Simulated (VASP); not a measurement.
Crystal: Si3N4.

```xyz
14
Lattice="7.6634 0.0000 0.0000 -3.8317 6.6367 0.0000 0.0000 0.0000 2.9261" Properties=species:S:1:pos:R:3 pbc="T T T"
Si   -1.3849    5.4817    2.1931
Si    2.2227    1.5378    0.7394
Si    4.0523    3.9370    0.7380
Si   -0.2206    2.6997    2.1882
Si    1.6090    5.0989    2.1867
Si    5.2166    1.1550    0.7330
N     0.0024    4.4282    2.1738
N     3.8293    2.2085    0.7523
N     4.8665    4.4404    2.2015
N    -1.4228    6.4396    0.7323
N     2.4549    4.6461    0.7247
N     1.3768    1.9906    2.2014
N    -1.0348    2.1963    0.7246
N     5.2545    0.1971    2.1938
```

Base run:

| Quantity | Value |
| --- | --- |
| Program | VASP 6.6.1 |
| Functional | PBE |
| Potentials or basis | VASP PAW PBE potentials, release 64 (Si, N) |
| Cutoff | 600 eV |
| k mesh | 2 × 2 × 4, shifted |
| Occupations | fermi-dirac, width 0.01 eV |
| Spin | no spin polarisation |

Its results: band gap on the k mesh 4.93 eV (least direct gap 5.30 eV); pressure -0.4 GPa; largest force 0.170 eV/Å.

Task: The run is repeated on the same cell with these changes: k mesh from 2 × 2 × 4, shifted to 1 × 1 × 2, through Γ. What comes out?

Result: Band gap on the k mesh 4.36 eV; pressure -0.1 GPa; largest force 0.580 eV/Å.

Caveats: some runs use coarse meshes; a shifted mesh leaves out Γ, where band edges can lie (at least some runs).

A k mesh can miss the band edges.

Time and hardware: of two timed runs behind this (PBE single point; inputs of 14 atoms), the shorter took 28 s of wall time and the longer 7.3 min, on one MPI rank of Intel Xeon 8481C. Launch command: `mpirun -np 1 vasp_std > vasp.out`. The hosts were shared, so the times are rough.
